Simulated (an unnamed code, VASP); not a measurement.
# One calculation of KF, two programs

POSCAR

```
KF
1.0
    0.0000000000      2.6718500000      2.6718500000
    2.6718500000      0.0000000000      2.6718500000
    2.6718500000      2.6718500000      0.0000000000
K F
1 1
Direct
    0.0000000000      0.0000000000      0.0000000000
    0.5000000000      0.5000000000      0.5000000000
```

File INCAR.step1:

```
ALGO     = Normal         # electronic algorithm
EDIFF    = 1E-5           # SCF threshold, eV
ENCUT    = 520            # plane-wave cutoff, eV
GGA      = PE             # functional
ISIF     = 2              # what is computed and relaxed
ISMEAR   = -1             # smearing method
LASPH    = T              # aspherical terms in the spheres
LCHARG   = F              # write CHGCAR
LREAL    = F              # projectors in reciprocal space
LWAVE    = T              # write WAVECAR
NBANDS   = 15             # bands
NELM     = 80             # most SCF steps
PREC     = Accurate       # precision mode
SIGMA    = 0.05           # smearing width, eV
```

Contents of INCAR.step2:

```
AEXX     = 0.25           # exact-exchange fraction
ALGO     = Normal         # electronic algorithm
EDIFF    = 1E-7           # SCF threshold, eV
ENCUT    = 520            # plane-wave cutoff, eV
GGA      = PE             # functional
ISIF     = 2              # what is computed and relaxed
ISMEAR   = -1             # smearing method
ISTART   = 1            
LASPH    = T              # aspherical terms in the spheres
LCHARG   = F              # write CHGCAR
LHFCALC  = T              # exact exchange
LREAL    = F              # projectors in reciprocal space
LWAVE    = F              # write WAVECAR
NBANDS   = 15             # bands
NELM     = 80             # most SCF steps
PREC     = Accurate       # precision mode
PRECFOCK = Normal       
SIGMA    = 0.05           # smearing width, eV
```

File KPOINTS:

```
k-points
0
Gamma
  6 6 6
```

The input input:

```
crystal:
  lattice:
    - [0.0, 2.67185, 2.67185]
    - [2.67185, 0.0, 2.67185]
    - [2.67185, 2.67185, 0.0]
  atoms:
    - { symbol: K, position: [0.0, 0.0, 0.0] }
    - { symbol: F, position: [0.5, 0.5, 0.5] }
hamiltonian:
  xc: pbe0
  pseudopotentials: { kind: paw }
kpoints:
  mp_grid: { grid: [6, 6, 6] }
  band_path:
    path:
      - [[0.0, 0.0, 0.0], [0.5, 0.0, 0.5], [0.5, 0.25, 0.75], [0.375, 0.375, 0.75], [0.0, 0.0, 0.0], [0.5, 0.5, 0.5], [0.625, 0.25, 0.625], [0.5, 0.25, 0.75], [0.5, 0.5, 0.5], [0.375, 0.375, 0.75]]
      - [[0.625, 0.25, 0.625], [0.5, 0.0, 0.5]]
    npoints: 4
scf:
  occupations: { method: fermi_dirac, width: 0.05 }
  n_extra_bands: 6
output:
  forces: true
  stress: true
  eigenvalues: true
  fatbands: false
```

Alike in both runs: functional PBE0; k mesh 6 × 6 × 6; occupations fermi-dirac, width 0.05 eV; no spin polarisation.

|  | VASP | unnamed code |
| --- | --- | --- |
| version | VASP 6.6.1 | unnamed code |
| potentials or method | VASP PAW PBE potentials, release 64 (K_sv, F) | unnamed-code PAW |
| plane-wave cutoff (eV) | 520 | 420 |
| valence electrons in the cell | 16 | 16 |
| task | single point | band structure |

The unnamed code gave:

- gap on the k mesh at the Fermi level (eV): 8.96
- least direct gap on the mesh (eV): 8.96
- pressure (GPa): 0.4

Q: What did VASP give for the same quantities?

A: gap on the k mesh at the Fermi level (eV): 8.94; least direct gap on the mesh (eV): 8.94; pressure (GPa): 0.5.

Run times:

|  | VASP | unnamed code |
| --- | --- | --- |
| wall time | not given | 32 s |
| run on | 1 core | 2 threads |
| processor | Intel Xeon 8259CL | AMD EPYC 7R13 (Zen 3) |
| GPUs | none | 1 NVIDIA H100 GPU |
| launch command | `mpirun -np 1 vasp_std > vasp.out` | not recorded |

Each run was timed once on a host shared with other jobs, which can slow it. A time includes anything else that the run computed. The unnamed code was a development build.
